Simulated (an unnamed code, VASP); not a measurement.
**Two plane-wave programs on SnO2**

The input INCAR:

```
SYSTEM = SnO2
ALGO = Normal
EDIFF = 1E-7
ENCUT = 520
GGA = PS
ISIF = 2
ISMEAR = 0
LASPH = .True.
LCHARG = .False.
LREAL = .False.
LWAVE = .False.
NBANDS = 35
NELM = 100
PREC = Accurate
SIGMA = 0.05
```

File KPOINTS:

```
k-points
0
Gamma
  10 10 10
  0 0 0
```

POSCAR

```
SnO2
1.0
   -2.0054999738      2.0054999738      5.1227446880
    2.0054999738     -2.0054999738      5.1227446880
    2.0054999738      2.0054999738     -5.1227446880
Sn O
2 4
Direct
    0.7500000000      0.2500000000      0.5000000000
    0.0000000000      0.0000000000      0.0000000000
    0.8096954654      0.8819966381     -0.0723011727
    0.9529187786      0.4529187786      0.5000000000
    0.2029187786      0.2029187786      0.0000000000
    0.5470812214      0.0470812214      0.5000000000
```

Input for the unnamed code:

```yaml
crystal:
  lattice:
    - [-2.0054999738, 2.0054999738, 5.122744688]
    - [2.0054999738, -2.0054999738, 5.122744688]
    - [2.0054999738, 2.0054999738, -5.122744688]
  atoms:
    - { symbol: Sn, position: [0.75, 0.25, 0.5] }
    - { symbol: Sn, position: [0.0, 0.0, 0.0] }
    - { symbol: O, position: [0.8096954654, 0.8819966381, -0.0723011727] }
    - { symbol: O, position: [0.9529187786, 0.4529187786, 0.5] }
    - { symbol: O, position: [0.2029187786, 0.2029187786, 0.0] }
    - { symbol: O, position: [0.5470812214, 0.0470812214, 0.5] }
basis:
  ecutwfc: 420
kpoints:
  mp_grid: { grid: [10, 10, 10] }
hamiltonian:
  xc: pbesol
  pseudopotentials: { kind: paw, paw: { folder: soft_1 } }
scf:
  occupations: { method: gaussian, width: 0.05 }
output:
  forces: true
  stress: true
  eigenvalues: true
```

Alike in both runs: task single point; functional PBEsol; k mesh 10 × 10 × 10; occupations gaussian, width 0.05 eV; no spin polarisation.

```csv
,VASP,unnamed code
version,VASP 6.6.1,unnamed code
potentials or method,"VASP PAW PBE potentials, release 64 (Sn_d, O)","scalar-relativistic, plane waves, PAW"
plane-wave cutoff (eV),520,420
valence electrons in the cell,52,52
```

|  | VASP | unnamed code | unnamed code less VASP |
| --- | --- | --- | --- |
| rms of the force components (eV/Å) | 31.079 | 32.542 | +1.4638 |

VASP's potentials were made for PBE, not for PBEsol, and the unnamed code warns of the same on its side. Atom by atom the forces differ by 1.470 eV/Å (rms over components). The functional is the same, so the differences come from potentials, cutoffs and numerics.

How long it took:

|  | unnamed code | VASP |
| --- | --- | --- |
| wall time | 81 s | not given |
| run on | 2 threads | 1 core |
| processor | Arm Neoverse N1 | AMD EPYC 9R45 (Zen 5) |
| launch command | `dft run input.yaml --threads 2 --pin off --max-ram 4096MiB --backend cpu --events-out ev --progress --plain --runs-dir out` | `mpirun -np 1 vasp_std > vasp.out` |

Each time is that of a single run on a host shared with other jobs, which can slow it. A run may also have computed things that aren't shown. The unnamed code was a development build.
